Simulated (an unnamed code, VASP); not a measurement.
## Ga3As3N2 in VASP and in the unnamed code

File INCAR:

```
ALGO = Normal
DIPOL = 0.5 0.5 0.326
EDIFF = 1E-6
ENCUT = 520
GGA = PE
IDIPOL = 3
ISIF = 2
ISMEAR = 0
IVDW = 12
LASPH = True
LCHARG = False
LDIPOL = True
LREAL = False
LWAVE = False
NBANDS = 42
NELM = 80
PREC = Accurate
SIGMA = 0.05
```

File KPOINTS:

```
k-points
0
Gamma
  7 5 1
```

The input POSCAR:

```
Ga3As3N2
1.0
    4.0137031116      0.0000000000      0.0000000000
    0.0000000000      5.6762333758      0.0000000000
    0.0000000000      0.0000000000     22.8852699092
Ga As N
3 3 2
Direct
    0.5000000000      0.5000000000      0.1747849169
    0.0000000000      0.0653835254      0.2732733389
    0.5000000000      0.4894639615      0.3292030243
    0.0000000000      0.2500000000      0.1747849169
    0.5000000000      0.8102208702      0.2554204538
    0.0000000000      0.2887573197      0.3664046761
    0.2500000000      1.0387573197      0.4931237409
    0.2500000000      1.0387573197      0.5411895931
```

Input for the unnamed code:

```yaml
crystal:
  lattice:
    - [4.0137031116, 0.0, 0.0]
    - [0.0, 5.6762333758, 0.0]
    - [0.0, 0.0, 22.8852699092]
  atoms:
    - { symbol: Ga, position: [0.5, 0.5, 0.1747849169] }
    - { symbol: As, position: [0.0, 0.25, 0.1747849169] }
    - { symbol: Ga, position: [0.0, 0.0653835254, 0.2732733389] }
    - { symbol: As, position: [0.5, 0.8102208702, 0.2554204538] }
    - { symbol: Ga, position: [0.5, 0.4894639615, 0.3292030243] }
    - { symbol: As, position: [0.0, 0.2887573197, 0.3664046761] }
    - { symbol: "N", position: [0.25, 1.0387573197, 0.4931237409] }
    - { symbol: "N", position: [0.25, 1.0387573197, 0.5411895931] }
basis:
  ecutwfc: 420
kpoints:
  mp_grid: { grid: [7, 5, 1] }
hamiltonian:
  xc: pbe
  pseudopotentials: { kind: paw, paw: { folder: soft_1 } }
  dispersion: d3bj
scf:
  occupations: { method: gaussian, width: 0.05 }
output:
  forces: true
  eigenvalues: true
efield:
  axis: 3
  dipole_correction: true
  ramp_width: 0.04
```

Alike in both runs: task single point; functional PBE; dispersion D3(BJ); k mesh 7 × 5 × 1; occupations gaussian, width 0.05 eV; no spin polarisation.

|  | VASP | unnamed code |
| --- | --- | --- |
| version | VASP 6.6.1 | unnamed code |
| potentials or method | VASP PAW PBE potentials, release 64 (Ga_d, As, N) | scalar-relativistic, plane waves, PAW |
| plane-wave cutoff (eV) | 520 | 420 |
| valence electrons in the cell | 64 | 94 |

The unnamed code gave:

- gap on the k mesh at the Fermi level (eV): 0.41
- least direct gap on the mesh (eV): 0.77
- rms of the force components (eV/Å): 0.333

Question: Which values does VASP return?

Answer: gap on the k mesh at the Fermi level (eV): 0.40; least direct gap on the mesh (eV): 0.77; rms of the force components (eV/Å): 0.696.

One of these differences is far larger than is usual between the two programs; its cause wasn't traced. VASP's potentials hold 64 valence electrons a cell and the unnamed code's 94, so a difference there can come from the potentials and not from the codes.

Noted on VASP's run: the standard files for N, O and F lose accuracy on very short bonds.

How long it took:

- unnamed code: 71 s of wall time on 2 threads of an Arm Neoverse N1, started by `dft run input.yaml --threads 2 --pin off --max-ram 6144MiB --backend cpu --events-out ev --progress --plain --runs-dir out`.

Each time is that of a single run on a shared host, so it is rough. A time includes anything else that the run computed. The unnamed code was a development build.
